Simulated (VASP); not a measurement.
# Nb (Fm-3m) in VASP: a series of runs

Nb is run at these levels: LDA; tasks: single point, relaxation of cell and atoms.

All numbers are computed with VASP 6.6.1; they aren't measurements. Logs are shortened: lines on timing, memory, paths and dates and some standing lists are left out, and cuts for length are marked.

### 1 The cell of the first run

The structure is cubic, space group Fm-3m (No. 225). The conventional cell has a = 4.160 Å, b = 4.160 Å, c = 4.160 Å, α = 90.00°, β = 90.00°, γ = 90.00°. Within 3.9 Å of Nb (site symmetry m-3m) lie 12 Nb at 2.94 Å.

This isn't the form of Nb at room conditions, which is bcc.

### 2 Single point, LDA

Input file INCAR:

```
PREC = Accurate ; ENCUT = 500
EDIFF = 1E-6 ; ISMEAR = 0
SIGMA = 0.1 ; LREAL = F
LASPH = T ; NELM = 120
ALGO = Normal ; ISIF = 2
LWAVE = F ; LCHARG = F
NBANDS = 12 ; GGA_COMPAT = F
```

Input file KPOINTS:

```
Automatic mesh
0
Gamma
  8 8 8
```

Input file POSCAR:

```
Nb
1.0
    0.0000000000      2.0800838231      2.0800838231
    2.0800838231      0.0000000000      2.0800838231
    2.0800838231      2.0800838231      0.0000000000
Nb
1
Direct
    0.0000000000      0.0000000000      0.0000000000
```

Potentials or basis: VASP PAW LDA potentials, release 64 (Nb_sv).

Command:

```
$ cat potpaw_LDA.64/Nb_sv/POTCAR > POTCAR
$ mpirun -np 1 vasp_std > vasp.out
```

OUTCAR:

```text
PREC = Accurate
   ENCUT = 500
   EDIFF = 1E-6
   ISMEAR = 0
   LREAL = F
   LASPH = T
   NELM = 120
   ISIF = 2

 ion  position               nearest neighbor table
   1  0.000  0.000  0.000-

  LATTYP: Found a face centered cubic cell.
 ALAT       =     4.1601676462

  Lattice vectors:

 A1 = (   0.0000000000,   2.0800838231,   2.0800838231)
 A2 = (   2.0800838231,   0.0000000000,   2.0800838231)
 A3 = (   2.0800838231,   2.0800838231,   0.0000000000)

Analysis of symmetry for initial positions (statically):
=====================================================================
 Subroutine PRICEL returns:
 Original cell was already a primitive cell.

 Routine SETGRP: Setting up the symmetry group for a
 face centered cubic supercell.

 Subroutine GETGRP returns: Found 48 space group operations
 (whereof 48 operations were pure point group operations)
 out of a pool of 48 trial point group operations.

The static configuration has the point symmetry O_h .

Analysis of symmetry for dynamics (positions and initial velocities):
=====================================================================
 Subroutine PRICEL returns:
 Original cell was already a primitive cell.

 Routine SETGRP: Setting up the symmetry group for a
 face centered cubic supercell.

 Subroutine GETGRP returns: Found 48 space group operations
 (whereof 48 operations were pure point group operations)
 out of a pool of 48 trial point group operations.

The dynamic configuration has the point symmetry O_h .

 Subroutine INISYM returns: Found 48 space group operations
 (whereof 48 operations are pure point group operations),
 and found     1 'primitive' translations

----------------------------------------------------------------------------------------

                                     Primitive cell

  volume of cell :      18.0000

  direct lattice vectors                    reciprocal lattice vectors
     0.000000000  2.080083823  2.080083823    -0.240374928  0.240374928  0.240374928
     2.080083823  0.000000000  2.080083823     0.240374928 -0.240374928  0.240374928
     2.080083823  2.080083823  0.000000000     0.240374928  0.240374928 -0.240374928

  length of vectors
     2.941682754  2.941682754  2.941682754     0.416341589  0.416341589  0.416341589

  position of ions in fractional coordinates (direct lattice)
     0.000000000  0.000000000  0.000000000

  ion indices of the primitive-cell ions
   primitive index   ion index
[... 80 lines left out ...]
   ISYM   =      2    0-nonsym 1-usesym 2-fastsym
   POTIM  = 0.5000    time-step for ionic-motion
   TEBEG  =    0.0;   TEEND  =   0.0 temperature during run
   PSTRESS=    0.0 pullay stress
   NELECT =      13.0000    total number of electrons
   NUPDOWN=      -1.0000    fix difference up-down
   EMIN   =  10.00;   EMAX   =-10.00  energy-range for DOS
   EFERMI =   0.00;   METHOD = LEGACY
   ISMEAR =     0;   SIGMA  =   0.10  broadening in eV -4-tet -1-fermi 0-gaus
   EFERMI_NEDOS =   21; number of points for ismear=-14 and -15
   IALGO  =     38    algorithm
   IMIX   =      4    mixing-type and parameters
     AMIX     =   0.40;   BMIX     =  1.00
     AMIX_MAG =   1.60;   BMIX_MAG =  1.00
  volume/ion in A,a.u.               =      18.00       121.47
  Fermi-wavevector in a.u.,A,eV,Ry     =   1.468808  2.775645 29.353179  2.157398
  Thomas-Fermi vector in A             =   2.584261
   LORBIT       =      0    0 simple, 1 ext, 2 COOP (PROOUT), +10 PAW based schemes
   GGA     = CA    functional components
   LHFCALC =     F    Hartree Fock is set to
   AEXX    =    0.0000 exact exchange contribution
   IVDW    =     0    specifies the selected vdW correction
   LEPSILON=     F    determine dielectric tensor
   LRPA    =     F    only Hartree local field effects (RPA)
 non-spin polarized calculation
 Gauss-broadening in eV      SIGMA  =   0.10
  energy-cutoff  :      500.00
  volume of cell :       18.00
 maximum number of plane-waves:       469
 NGX is ok and might be reduce to    24

 number of electron      13.0000000 magnetization

 Free energy of the ion-electron system (eV)
  ---------------------------------------------------
  ext. energy  EPLUGINS =         0.00000000
  ---------------------------------------------------
  free energy    TOTEN  =       -10.88460124 eV

  energy without entropy =      -10.87623940  energy(sigma->0) =      -10.88042032

 E-fermi :  11.3696     XC(G=0): -12.7181

 val. band max:       11.3295398029   @ k =  -0.2500   0.1250   0.0000
 cond. band min:      11.3840031947   @ k =   0.5000   0.2500   0.0000
 fundamental gap:      0.0544633918
 Fermi energy:        11.3695606240

 k-point     1 :       0.0000    0.0000    0.0000
  band No.  band energies     occupation
      1     -43.0533      2.00000
      2     -18.5131      2.00000
      3     -18.5131      2.00000
      4     -18.5131      2.00000
      5       5.0703      2.00000
      6      11.4309      0.38582
      7      11.4309      0.38582
      8      11.4309      0.38582
      9      14.1618      0.00000
     10      14.1618      0.00000
     11      23.2843      0.00000
     12      28.1727      0.00000
[... 331 lines left out ...]
 k-point    24 :      -0.3750    0.2500    0.1250
  band No.  band energies     occupation
      1     -42.7790      2.00000
      2     -19.7053      2.00000
      3     -19.0604      2.00000
      4     -18.8072      2.00000
      5       8.6916      2.00000
      6       9.6353      2.00000
      7      11.3054      1.63591
      8      12.5490      0.00000
      9      15.8969      0.00000
     10      19.0709      0.00000
     11      21.4340      0.00000
     12      25.8798      0.00000

 [... further k-points ...]

------------------------ aborting loop because EDIFF is reached ----------------------------------------

  FORCE on cell =-STRESS in cart. coord.  units (eV):
  Direction    XX          YY          ZZ          XY          YZ          ZX
  --------------------------------------------------------------------------------------
  -------------------------------------------------------------------------------------
  Total       -0.3775542     -0.3775542     -0.3775542      0.0000000     -0.0000000      0.0000000
  in kB      -33.6060421    -33.6060421    -33.6060421      0.0000000     -0.0000000      0.0000000
  external PRESSURE =     -33.6060421 kB  Pullay stress =       0.0000000 kB

 VOLUME and BASIS-vectors are now :
 -----------------------------------------------------------------------------
  energy-cutoff  :      500.00
  volume of cell :       18.00
      direct lattice vectors                 reciprocal lattice vectors
     0.000000000  2.080083823  2.080083823    -0.240374928  0.240374928  0.240374928
     2.080083823  0.000000000  2.080083823     0.240374928 -0.240374928  0.240374928
     2.080083823  2.080083823  0.000000000     0.240374928  0.240374928 -0.240374928

 POSITION                                       TOTAL-FORCE (eV/Angst)
 -----------------------------------------------------------------------------------
      0.00000      0.00000      0.00000         0.000000     -0.000000      0.000000
 -----------------------------------------------------------------------------------
    total drift:                               -0.000000      0.000000     -0.000000

  FREE ENERGIE OF THE ION-ELECTRON SYSTEM (eV)
  ---------------------------------------------------
  free  energy   TOTEN  =       -10.8846012382 eV

  energy  without entropy=      -10.8762394025  energy(sigma->0) =      -10.88042032
```

OSZICAR:

```text
N       E                     dE             d eps       ncg     rms          rms(c)
DAV:   1     0.126150949843E+03    0.12615E+03   -0.68852E+03   696   0.103E+03
DAV:   2    -0.518104326260E+01   -0.13133E+03   -0.12602E+03   732   0.408E+02
DAV:   3    -0.110367862482E+02   -0.58557E+01   -0.56021E+01  1096   0.746E+01
DAV:   4    -0.113303135575E+02   -0.29353E+00   -0.29040E+00  1004   0.145E+01
DAV:   5    -0.113510058185E+02   -0.20692E-01   -0.20688E-01  1044   0.319E+00    0.698E+00
DAV:   6    -0.109364586901E+02    0.41455E+00   -0.62490E-01  1124   0.101E+01    0.246E+00
DAV:   7    -0.108823256785E+02    0.54133E-01   -0.17875E-01  1140   0.522E+00    0.880E-01
DAV:   8    -0.108845424833E+02   -0.22168E-02   -0.11189E-02   836   0.135E+00    0.341E-02
DAV:   9    -0.108845933382E+02   -0.50855E-04   -0.70863E-04  1132   0.277E-01    0.260E-02
DAV:  10    -0.108846003942E+02   -0.70560E-05   -0.17288E-05   868   0.382E-02    0.185E-02
DAV:  11    -0.108846013069E+02   -0.91273E-06   -0.10782E-05   920   0.535E-02    0.112E-03
DAV:  12    -0.108846012382E+02    0.68717E-07   -0.66287E-07   568   0.102E-02
   1 F= -.10884601E+02 E0= -.10880420E+02  d E =-.836184E-02
```

It took 7.1 s on 1 thread of Intel Xeon 8481C, shared host; peak memory 0.12 GiB.

Results:

```yaml
Free_energy: -10.8846 eV
Pressure: -3.4 GPa
Band_gap_on_the_k_mesh: zero (an odd number of electrons rules out a gap without spin polarisation)
```

Caveat: the cell stands under tension.

### 3 Single point, LDA

This run uses another cell than the first one, of 17.73 Å³/atom.

Input file INCAR:

```
  PREC = Accurate
  ENCUT = 500
  EDIFF = 1E-6
  ISMEAR = 0
  SIGMA = 0.1
  LREAL = False
  LASPH = True
  NELM = 120
  ALGO = Normal
  ISIF = 2
  LWAVE = False
  LCHARG = False
  GGA = CA
  NBANDS = 12
  GGA_COMPAT = False
```

Input file KPOINTS:

```
Automatic mesh
0
Gamma
  18 18 18
```

Input file POSCAR:

```
Nb
1.0
    0.0000000000      2.0696876838      2.0696876838
    2.0696876838      0.0000000000      2.0696876838
    2.0696876838      2.0696876838      0.0000000000
Nb
1
Direct
    0.0000000000      0.0000000000      0.0000000000
```

Potentials or basis: VASP PAW LDA potentials, release 64 (Nb_sv).

Command:

```
$ cat potpaw_LDA.64/Nb_sv/POTCAR > POTCAR
$ mpirun -np 1 vasp_std > vasp.out
```

It took 24 s on 1 thread of Intel Xeon (Emerald Rapids), shared host; peak memory 0.16 GiB.

It converged, with:

* Free energy: -10.8946 eV
* Pressure: -0.2 GPa
* Band gap on the k mesh: zero (an odd number of electrons rules out a gap without spin polarisation)

Levels at points of the mesh, in eV from the Fermi level:
```tsv
k point	band 2	band 3	band 4	band 5	band 6	band 7	band 8	band 9	band 10	band 11
(0.00, 0.00, 0.00)	-29.85	-29.85	-29.85	-6.33	0.04	0.04	0.04	2.83	2.83	11.93
(0.50, 0.00, 0.00)	-31.30	-30.04	-30.04	-4.06	-0.18	-0.18	1.66	4.99	4.99	11.24
(0.50, 0.50, 0.00)	-31.20	-30.37	-30.37	-4.39	-3.62	3.98	4.96	5.63	5.63	11.70
```

### 4 Relaxation of cell and atoms, LDA

Input file INCAR:

```
SYSTEM = Nb
ALGO = Normal ; EDIFF = 1E-7
EDIFFG = -0.002 ; ENCUT = 500
GGA = CA ; GGA_COMPAT = .False.
IBRION = 2 ; ISIF = 3
ISMEAR = 0 ; LASPH = .True.
LCHARG = .False. ; LREAL = .False.
LWAVE = .False. ; NELM = 120
NELMIN = 4 ; NSW = 100
PREC = Accurate ; SIGMA = 0.1
```

Input file KPOINTS:

```
k-points
0
Gamma
  18 18 18
  0 0 0
```

Input file POSCAR:

```
Nb
1.0
    0.0000000000      2.0800838231      2.0800838231
    2.0800838231      0.0000000000      2.0800838231
    2.0800838231      2.0800838231      0.0000000000
Nb
1
Direct
    0.0000000000      0.0000000000      0.0000000000
```

Potentials or basis: VASP PAW LDA potentials, release 64 (Nb_sv).

Command:

```
$ cat potpaw_LDA.64/Nb_sv/POTCAR > POTCAR
$ mpirun -np 1 vasp_std > vasp.out
```

OUTCAR:

```text
SYSTEM = Nb
   EDIFF = 1E-7
   EDIFFG = -0.002
   ENCUT = 500
   GGA = CA
   IBRION = 2
   ISIF = 3
   ISMEAR = 0
   LASPH = .True.
   LREAL = .False.
   NELM = 120
   NELMIN = 4
   NSW = 100
   PREC = Accurate

 ion  position               nearest neighbor table
   1  0.000  0.000  0.000-

  LATTYP: Found a face centered cubic cell.
 ALAT       =     4.1601676462

  Lattice vectors:

 A1 = (   0.0000000000,   2.0800838231,   2.0800838231)
 A2 = (   2.0800838231,   0.0000000000,   2.0800838231)
 A3 = (   2.0800838231,   2.0800838231,   0.0000000000)

Analysis of symmetry for initial positions (statically):
=====================================================================
 Subroutine PRICEL returns:
 Original cell was already a primitive cell.

 Routine SETGRP: Setting up the symmetry group for a
 face centered cubic supercell.

 Subroutine GETGRP returns: Found 48 space group operations
 (whereof 48 operations were pure point group operations)
 out of a pool of 48 trial point group operations.

The static configuration has the point symmetry O_h .

Analysis of symmetry for dynamics (positions and initial velocities):
=====================================================================
 Subroutine PRICEL returns:
 Original cell was already a primitive cell.

[... 328 lines left out ...]
--------------------------------------- Ionic step        6  -------------------------------------------

 number of electron      13.0000000 magnetization

 Free energy of the ion-electron system (eV)
  ---------------------------------------------------
  ext. energy  EPLUGINS =         0.00000000
  ---------------------------------------------------
  free energy    TOTEN  =       -10.89486925 eV

  energy without entropy =      -10.88817686  energy(sigma->0) =      -10.89152306

 E-fermi :  11.5980     XC(G=0): -12.8020

 val. band max:       11.5844216283   @ k =   0.3889   0.0000   0.0000
 cond. band min:      11.6017834862   @ k =   0.3333   0.1667   0.0556
 fundamental gap:      0.0173618578
 Fermi energy:        11.5979696797

 k-point     1 :       0.0000    0.0000    0.0000
  band No.  band energies     occupation
      1     -42.8311      2.00000
      2     -18.2539      2.00000
      3     -18.2539      2.00000
      4     -18.2539      2.00000
      5       5.2629      2.00000
      6      11.6365      0.58537
      7      11.6365      0.58537
      8      11.6365      0.58536
      9      14.4287      0.00000
     10      14.4287      0.00000
[... 287 lines left out ...]
 k-point    24 :      -0.2222    0.0556    0.0000
  band No.  band energies     occupation
      1     -42.7095      2.00000
      2     -18.9679      2.00000
      3     -18.3916      2.00000
      4     -18.3267      2.00000
      5       7.1412      2.00000
      6      10.7356      2.00000
      7      12.0069      0.00000
      8      12.1298      0.00000
      9      13.9864      0.00000
     10      14.9189      0.00000

 [... further k-points ...]

------------------------ aborting loop because EDIFF is reached ----------------------------------------

  FORCE on cell =-STRESS in cart. coord.  units (eV):
  Direction    XX          YY          ZZ          XY          YZ          ZX
  --------------------------------------------------------------------------------------
  -------------------------------------------------------------------------------------
  Total       -0.0001095     -0.0001095     -0.0001095      0.0000000     -0.0000000      0.0000000
  in kB       -0.0099047     -0.0099047     -0.0099047      0.0000000     -0.0000000      0.0000000
  external PRESSURE =      -0.0099047 kB  Pullay stress =       0.0000000 kB
[... 16 lines left out ...]
  FREE ENERGIE OF THE ION-ELECTRON SYSTEM (eV)
  ---------------------------------------------------
  free  energy   TOTEN  =       -10.8948692459 eV

  energy  without entropy=      -10.8881768650  energy(sigma->0) =      -10.89152306

 reached required accuracy - stopping structural energy minimisation
```

Wall time 66 s (1 thread of Intel Xeon 8481C, shared host); peak memory 0.16 GiB.

Results:

- Free energy: -10.8949 eV
- Relaxed volume: 17.72 Å³/atom
- Relaxed cell: a = 2.926 Å, b = 2.926 Å, c = 2.926 Å, α = 60.00°, β = 60.00°, γ = 60.00°
- Space group after relaxing (to 0.1 Å): Fm-3m (No. 225)
- Energy gained by relaxing: 2.5 meV/atom
- Ionic steps: 6
- Pressure after relaxing: 0.0 GPa
- Band gap on the k mesh: zero (an odd number of electrons rules out a gap without spin polarisation)

The path:
| step | energy change (eV) | largest force (eV/Å) | pressure (GPa) | volume (Å³) |
| --- | --- | --- | --- | --- |
| 1 | 0.0000 | 0.0000 | -2.86 | 18.00 |
| 2 | 0.0073 | 0.0000 | 6.00 | 17.18 |
| 3 | -0.0025 | 0.0000 | -0.05 | 17.72 |
| 4 | -0.0025 | 0.0000 | 0.03 | 17.71 |
| 5 | -0.0025 | 0.0000 | -0.04 | 17.72 |
| 6 | -0.0025 | 0.0000 | 0.00 | 17.72 |

Final structure:
```
Nb
1.0
     0.00000    2.06909    2.06909
     2.06909    0.00000    2.06909
     2.06909    2.06909    0.00000
Nb
1
Direct
  0.00000 0.00000 0.00000
```

### 5 Summary

| task | cell | k mesh | gap on the mesh (eV) | pressure (GPa) |
| --- | --- | --- | --- | --- |
| single point | a = 2.942 Å, angles 60.0°, 1 atom | 8 × 8 × 8 | none | -3.4 |
| single point | a = 2.927 Å, angles 60.0°, 1 atom | 18 × 18 × 18 | none | -0.2 |
| relaxation of cell and atoms | relaxed from a = 2.942 Å, angles 60.0°, 1 atom | 18 × 18 × 18 | none | 0.0 |

Alike in all rows: level LDA; potentials or basis VASP PAW LDA potentials, release 64 (Nb_sv); no spin polarisation; cutoff (eV) 500; smearing gaussian 0.1 eV.

Caveats: the cell stands under tension (at least some runs).

Total energies depend on the potentials used, so only differences within one code and one set of settings carry meaning.

The gap in the log of VASP goes by the Fermi energy; the results here count the filled bands.